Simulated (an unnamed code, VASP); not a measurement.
**One calculation of CdTe, two programs**

```xyz
8
Lattice="8.8786 0.0000 0.0000 0.0000 4.7755 0.0000 0.0000 0.0000 7.9790" Properties=species:S:1:pos:R:3 pbc="T T T"
Cd    7.4734    3.5817    3.2307
Cd    5.8445    1.1939    7.2202
Cd    3.0341    3.5817    0.7587
Cd    1.4052    1.1939    4.7482
Te    7.3488    1.1939    4.8353
Te    5.9691    3.5817    0.8458
Te    2.9095    1.1939    7.1332
Te    1.5298    3.5817    3.1437
```

Alike in both runs: functional PBE; k mesh 4 × 6 × 4; no spin polarisation.

The unnamed code relaxed the structure, and its values are those at the end. VASP's run is a single point on that final structure, the one shown.

|  | VASP | unnamed code |
| --- | --- | --- |
| version | VASP 6.6.1 | unnamed code |
| potentials or method | VASP PAW PBE potentials, release 64 (Cd, Te) | scalar-relativistic, plane waves, PAW |
| plane-wave cutoff (eV) | 500 | 420 |
| occupations | gaussian, width 0.01 eV | fixed |
| valence electrons in the cell | 72 | 144 |

```tsv
	VASP	unnamed code	unnamed code less VASP
gap on the k mesh at the Fermi level (eV)	0.69	0.69	+0.005
least direct gap on the mesh (eV)	0.69	0.69	+0.005
pressure (GPa)	0.1	0.0	-0.09
rms of the force components (eV/Å)	0.003	0.000	-0.0029
```

VASP's potentials hold 72 valence electrons a cell and the unnamed code's 144, so a difference there can come from the potentials and not from the codes.

Spin-orbit coupling is off throughout.

Cost of the runs:

- unnamed code: 185 s of wall time on 4 threads of an Arm Neoverse V2, started by `dft run input.yaml --threads 4 --pin off --max-ram 8192MiB --backend cpu --events-out ev --progress --plain --runs-dir out`.

Each time is that of a single run on a host shared with other jobs, which can slow it. The unnamed code's time covers its whole relaxation, of 12 steps. The unnamed code was a development build.
